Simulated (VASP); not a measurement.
# C in VASP: single point with r2SCAN

Aim: the single point of C with r2SCAN.

Program: VASP 6.6.1. These are calculated values, not measurements. Logs are shortened: lines on timing, memory, paths and dates and some standing lists are left out, and cuts for length are marked.

## Step 1: The cell of the first run

The cell holds a sheet with vacuum, 2 atoms: a = 2.456 Å, b = 2.456 Å, c = 23.800 Å, α = 90.00°, β = 90.00°, γ = 120.00°.

## Step 2: Single point, r2SCAN

File POSCAR:

```
C
1.0
    2.4557915583      0.0000000000      0.0000000000
   -1.2278957792      2.1267778759      0.0000000000
    0.0000000000      0.0000000000     23.8000000000
C
2
Direct
    0.3333333333      0.6666666667      0.2941176471
    0.6666666667      0.3333333333      0.2941176471
```

File INCAR.step1:

```
ALGO = Normal ; DIPOL = 0.5 0.5 0.294
EDIFF = 1E-5 ; ENCUT = 580
GGA = PE ; GGA_COMPAT = F
IDIPOL = 3 ; ISMEAR = 0
LASPH = T ; LCHARG = F
LDIPOL = T ; LREAL = F
LWAVE = T ; NBANDS = 11
NELM = 120 ; NELMDL = -8
PREC = Accurate ; SIGMA = 0.03
```

File INCAR.step2:

```
ALGO = Normal ; DIPOL = 0.5 0.5 0.294
EDIFF = 1E-6 ; ENCUT = 580
GGA_COMPAT = F ; IDIPOL = 3
ISIF = 2 ; ISMEAR = 0
ISTART = 1 ; LASPH = T
LCHARG = F ; LDIPOL = T
LMIXTAU = T ; LREAL = F
LWAVE = F ; METAGGA = R2SCAN
NBANDS = 11 ; NELM = 120
PREC = Accurate ; SIGMA = 0.03
```

File KPOINTS:

```
k-points
0
Gamma
  18 18 1
```

Potentials or basis: VASP PAW PBE potentials, release 64 (C).

On the command line:

```bash
cat potpaw_PBE.64/C/POTCAR > POTCAR
cp INCAR.step1 INCAR
mpirun -np 1 vasp_std > vasp.out
cp INCAR.step2 INCAR
mpirun -np 1 vasp_std > vasp.out
```

OUTCAR:

```text
EDIFF = 1E-6
   ENCUT = 580
   ISIF = 2
   ISMEAR = 0
   ISTART = 1
   LASPH = T
   LREAL = F
   METAGGA = R2SCAN
   NELM = 120
   PREC = Accurate

 ion  position               nearest neighbor table
   1  0.333  0.667  0.294-   2 1.42   2 1.42   2 1.42
   2  0.667  0.333  0.294-   1 1.42   1 1.42   1 1.42

  LATTYP: Found a hexagonal cell.
 ALAT       =     2.4557915583
 C/A-ratio  =     9.6913762569

  Lattice vectors:

 A1 = (   2.4557915583,   0.0000000000,   0.0000000000)
 A2 = (  -1.2278957792,   2.1267778759,   0.0000000000)
 A3 = (   0.0000000000,   0.0000000000,  23.8000000000)

Analysis of symmetry for initial positions (statically):
=====================================================================
 Subroutine PRICEL returns:
 Original cell was already a primitive cell.

 Routine SETGRP: Setting up the symmetry group for a
 hexagonal supercell.

 Subroutine GETGRP returns: Found 24 space group operations
 (whereof 12 operations were pure point group operations)
 out of a pool of 24 trial point group operations.

The static configuration has the point symmetry C_6v.
 The point group associated with its full space group is D_6h.

Analysis of symmetry for dynamics (positions and initial velocities):
=====================================================================
 Subroutine PRICEL returns:
 Original cell was already a primitive cell.

 Routine SETGRP: Setting up the symmetry group for a
 hexagonal supercell.

 Subroutine GETGRP returns: Found 24 space group operations
 (whereof 12 operations were pure point group operations)
 out of a pool of 24 trial point group operations.

The dynamic configuration has the point symmetry C_6v.
 The point group associated with its full space group is D_6h.

 Subroutine INISYM returns: Found 24 space group operations
 (whereof 12 operations are pure point group operations),
 and found     1 'primitive' translations

----------------------------------------------------------------------------------------

                                     Primitive cell

  volume of cell :     124.3056

  direct lattice vectors                    reciprocal lattice vectors
     2.455791558  0.000000000  0.000000000     0.407200683  0.235097424  0.000000000
    -1.227895779  2.126777876  0.000000000     0.000000000  0.470194848  0.000000000
     0.000000000  0.000000000 23.800000000     0.000000000  0.000000000  0.042016807

  length of vectors
     2.455791558  2.455791558 23.800000000     0.470194848  0.470194848  0.042016807

  position of ions in fractional coordinates (direct lattice)
     0.333333333  0.666666667  0.294117647
     0.666666667  0.333333333  0.294117647

  ion indices of the primitive-cell ions
   primitive index   ion index
                 1           1
                 2           2

----------------------------------------------------------------------------------------

 KPOINTS: k-points

Automatic generation of k-mesh.
 Grid dimensions read from file:
 generate k-points for:   18   18    1

 Generating k-lattice:

  Cartesian coordinates                     Fractional coordinates (reciprocal lattice)
     0.022622260  0.013060968  0.000000000     0.055555556 -0.000000000  0.000000000
     0.000000000  0.026121936  0.000000000     0.000000000  0.055555556  0.000000000
     0.000000000  0.000000000  0.042016807     0.000000000  0.000000000  1.000000000

  Length of vectors
     0.026121936  0.026121936  0.042016807

  Shift w.r.t. Gamma in fractional coordinates (k-lattice)
     0.000000000  0.000000000  0.000000000

 Subroutine IBZKPT returns following result:
 ===========================================

 Found     37 irreducible k-points:

 Following reciprocal coordinates:
            Coordinates               Weight
  0.000000  0.000000  0.000000      1.000000
  0.055556 -0.000000  0.000000      6.000000
  0.111111 -0.000000  0.000000      6.000000
  0.166667 -0.000000  0.000000      6.000000
  0.222222 -0.000000  0.000000      6.000000
  0.277778 -0.000000  0.000000      6.000000
[... 16 lines left out ...]
  0.333333  0.111111  0.000000     12.000000
  0.388889  0.111111  0.000000     12.000000
 [... further k-points ...]
   k-points           NKPTS =     37   k-points in BZ     NKDIM =     37   number of bands    NBANDS=     11
   number of dos      NEDOS =    301   number of ions     NIONS =      2
   total plane-waves  NPLWV =  76800
   dimension x,y,z NGX =    20 NGY =   20 NGZ =  192
   dimension x,y,z NGXF=    40 NGYF=   40 NGZF=  384
   ions per type =               2
   NGX,Y,Z   is equivalent  to a cutoff of  13.54, 13.54, 13.41 a.u.
   NGXF,Y,Z  is equivalent  to a cutoff of  27.08, 27.08, 26.82 a.u.
 SYSTEM =  unknown system
   PREC   = accura    normal or accurate (medium, high low for compatibility)
   ISTART =      1    job   : 0-new  1-cont  2-samecut
   ICHARG =      0    charge: 1-file 2-atom 10-const
   ISPIN  =      1    spin polarized calculation?
   LNONCOLLINEAR =      F non collinear calculations
   LSORBIT =      F    spin-orbit coupling
   LASPH  =      T    aspherical Exc in radial PAW
   ENCUT  =  580.0 eV  42.63 Ry    6.53 a.u.   4.82  4.82 46.74*2*pi/ulx,y,z
   NELM   =    120;   NELMIN=  2; NELMDL=  0     # of ELM steps
   EDIFF  = 0.1E-05   stopping-criterion for ELM
   LREAL  =      F    real-space projection
   EDIFFG = 0.1E-04   stopping-criterion for IOM
   NSW    =      0    number of steps for IOM
   IBRION =     -1    ionic relax: 0-MD 1-quasi-New 2-CG
   NFREE  =      0    steps in history (QN), initial steepest desc. (CG)
   ISIF   =      2    stress and relaxation
   ISYM   =      2    0-nonsym 1-usesym 2-fastsym
   POTIM  = 0.5000    time-step for ionic-motion
   TEBEG  =    0.0;   TEEND  =   0.0 temperature during run
   PSTRESS=    0.0 pullay stress
   NELECT =       8.0000    total number of electrons
   NUPDOWN=      -1.0000    fix difference up-down
   EMIN   =  10.00;   EMAX   =-10.00  energy-range for DOS
   EFERMI =   0.00;   METHOD = LEGACY
   ISMEAR =     0;   SIGMA  =   0.03  broadening in eV -4-tet -1-fermi 0-gaus
   EFERMI_NEDOS =   21; number of points for ismear=-14 and -15
   IALGO  =     38    algorithm
   IMIX   =      4    mixing-type and parameters
     AMIX     =   0.40;   BMIX     =  1.00
     AMIX_MAG =   1.60;   BMIX_MAG =  1.00
  volume/ion in A,a.u.               =      62.15       419.43
  Fermi-wavevector in a.u.,A,eV,Ry     =   0.656057  1.239767  5.856087  0.430410
  Thomas-Fermi vector in A             =   1.727128
   LORBIT       =      0    0 simple, 1 ext, 2 COOP (PROOUT), +10 PAW based schemes
   METAGGA = R2SCAN    functional components
   LHFCALC =     F    Hartree Fock is set to
   AEXX    =    0.0000 exact exchange contribution
   IVDW    =     0    specifies the selected vdW correction
   LEPSILON=     F    determine dielectric tensor
   LRPA    =     F    only Hartree local field effects (RPA)
 non-spin polarized calculation
 Gauss-broadening in eV      SIGMA  =   0.03
  energy-cutoff  :      580.00
  volume of cell :      124.31
 maximum number of plane-waves:      3985
 NGX is ok and might be reduce to    20

 dipolmoment           0.000000      0.000000      0.000005 electrons x Angstroem

 number of electron       7.9999999 magnetization

 dipolmoment           0.000000      0.000000     -0.000003 electrons x Angstroem

 Free energy of the ion-electron system (eV)
  ---------------------------------------------------
  ext. energy  EPLUGINS =         0.00000000
  ---------------------------------------------------
  free energy    TOTEN  =       -19.84538044 eV

  energy without entropy =      -19.84517148  energy(sigma->0) =      -19.84527596

 E-fermi :  -2.9962     XC(G=0):  -1.8240

 val. band max:       -2.9961621359   @ k =   0.3333   0.3333   0.0000
 cond. band min:      -2.9961620728   @ k =   0.3333   0.3333   0.0000
 fundamental gap:      0.0000000631
 Fermi energy:        -2.9961621043

 k-point     1 :       0.0000    0.0000    0.0000
  band No.  band energies     occupation
      1     -23.8678      2.00000
      2     -11.1449      2.00000
      3      -6.2318      2.00000
      4      -6.2318      2.00000
      5       0.6378      0.00000
      6       1.3298      0.00000
      7       1.3868      0.00000
      8       2.0885      0.00000
      9       2.3584      0.00000
     10       3.5475      0.00000
     11       3.9692      0.00000

 k-point     2 :       0.0556   -0.0000    0.0000
  band No.  band energies     occupation
      1     -23.7901      2.00000
      2     -11.0520      2.00000
      3      -6.5545      2.00000
      4      -6.4002      2.00000
      5       0.7387      0.00000
      6       1.4317      0.00000
      7       1.4893      0.00000
      8       2.1904      0.00000
      9       2.4603      0.00000
     10       3.6490      0.00000
     11       4.0702      0.00000

 k-point     3 :       0.1111   -0.0000    0.0000
  band No.  band energies     occupation
      1     -23.5576      2.00000
      2     -10.7747      2.00000
      3      -7.4383      2.00000
      4      -6.8468      2.00000
      5       1.0417      0.00000
      6       1.7374      0.00000
      7       1.7968      0.00000
      8       2.4960      0.00000
      9       2.7664      0.00000
     10       3.9534      0.00000
     11       4.3730      0.00000

 k-point     4 :       0.1667   -0.0000    0.0000
  band No.  band energies     occupation
      1     -23.1714      2.00000
      2     -10.3162      2.00000
      3      -8.7028      2.00000
      4      -7.4464      2.00000
      5       1.5467      0.00000
      6       2.2463      0.00000
      7       2.3093      0.00000
      8       3.0047      0.00000
      9       3.2764      0.00000
     10       4.4595      0.00000
     11       4.8752      0.00000

 k-point     5 :       0.2222   -0.0000    0.0000
  band No.  band energies     occupation
      1     -22.6335      2.00000
      2     -10.1780      2.00000
      3      -9.6830      2.00000
      4      -8.0824      2.00000
      5       2.2531      0.00000
      6       2.9564      0.00000
      7       3.0268      0.00000
      8       3.7137      0.00000
      9       3.9896      0.00000
     10       5.1516      0.00000
     11       5.4802      0.00000
[... 211 lines left out ...]
 k-point    21 :       0.2222    0.1111    0.0000
  band No.  band energies     occupation
      1     -21.7207      2.00000
      2     -11.7430      2.00000
      3      -9.5455      2.00000
      4      -8.6220      2.00000
      5       3.4647      0.00000
      6       3.6722      0.00000
      7       4.1905      0.00000
      8       4.2571      0.00000
      9       4.9385      0.00000
     10       5.2143      0.00000
     11       6.3781      0.00000

 k-point    22 :       0.2778    0.1111    0.0000
  band No.  band energies     occupation
      1     -20.8960      2.00000
      2     -13.2207      2.00000
      3     -10.0899      2.00000
      4      -7.6920      2.00000
      5       2.1081      0.00000
      6       4.5687      0.00000
      7       5.2933      0.00000
      8       5.3841      0.00000
      9       6.0493      0.00000
     10       6.2982      0.00000
     11       6.4822      0.00000

 k-point    23 :       0.3333    0.1111    0.0000
  band No.  band energies     occupation
      1     -19.9419      2.00000
      2     -14.6830      2.00000
      3     -10.4846      2.00000
      4      -6.6753      2.00000
      5       0.5852      0.00000
      6       5.8446      0.00000
      7       6.2866      0.00000
      8       6.5988      0.00000
      9       6.7196      0.00000
     10       7.3563      0.00000
     11       7.6690      0.00000

 k-point    24 :       0.3889    0.1111    0.0000
  band No.  band energies     occupation
      1     -18.8970      2.00000
      2     -16.0478      2.00000
      3     -10.7239      2.00000
      4      -5.7177      2.00000
      5      -0.6953      0.00000
      6       6.1275      0.00000
      7       7.3794      0.00000
      8       8.0803      0.00000
      9       8.2543      0.00000
     10       8.8430      0.00000
     11       9.1904      0.00000

 [... further k-points ...]

------------------------ aborting loop because EDIFF is reached ----------------------------------------

 vacuum level on the upper side and lower side of the slab       (xc-potential included)        -0.070        -0.062

  FORCE on cell =-STRESS in cart. coord.  units (eV):
  Direction    XX          YY          ZZ          XY          YZ          ZX
  --------------------------------------------------------------------------------------
  -------------------------------------------------------------------------------------
  Total        0.0712503      0.0712503     -0.0386400     -0.0000000     -0.0000000      0.0000000
  in kB        0.9183470      0.9183470     -0.4980323     -0.0000000     -0.0000000      0.0000000
  external PRESSURE =       0.4462206 kB  Pullay stress =       0.0000000 kB

 VOLUME and BASIS-vectors are now :
 -----------------------------------------------------------------------------
  energy-cutoff  :      580.00
  volume of cell :      124.31
      direct lattice vectors                 reciprocal lattice vectors
     2.455791558  0.000000000  0.000000000     0.407200683  0.235097424  0.000000000
    -1.227895779  2.126777876  0.000000000     0.000000000  0.470194848  0.000000000
     0.000000000  0.000000000 23.800000000     0.000000000  0.000000000  0.042016807

 POSITION                                       TOTAL-FORCE (eV/Angst)
 -----------------------------------------------------------------------------------
     -0.00000      1.41785      7.00000         0.000000      0.000000      0.000000
      1.22790      0.70893      7.00000        -0.000000      0.000000     -0.000000
 -----------------------------------------------------------------------------------
    total drift:                               -0.000000     -0.000000     -0.000045

  FREE ENERGIE OF THE ION-ELECTRON SYSTEM (eV)
  ---------------------------------------------------
  free  energy   TOTEN  =       -19.8453804416 eV

  energy  without entropy=      -19.8451714825  energy(sigma->0) =      -19.84527596

 vacuum level on the upper side and lower side of the slab         1.235         1.237
```

It took 3.9 min on 1 thread of Intel Xeon 8481C, shared host; peak memory 0.3 GiB.

Results:

- Free energy: -19.8454 eV
- Band gap on the k mesh: zero (filled and empty bands touch)

Caveat: the PAW data sets were made with another functional, which shifts forces and pressure a little.
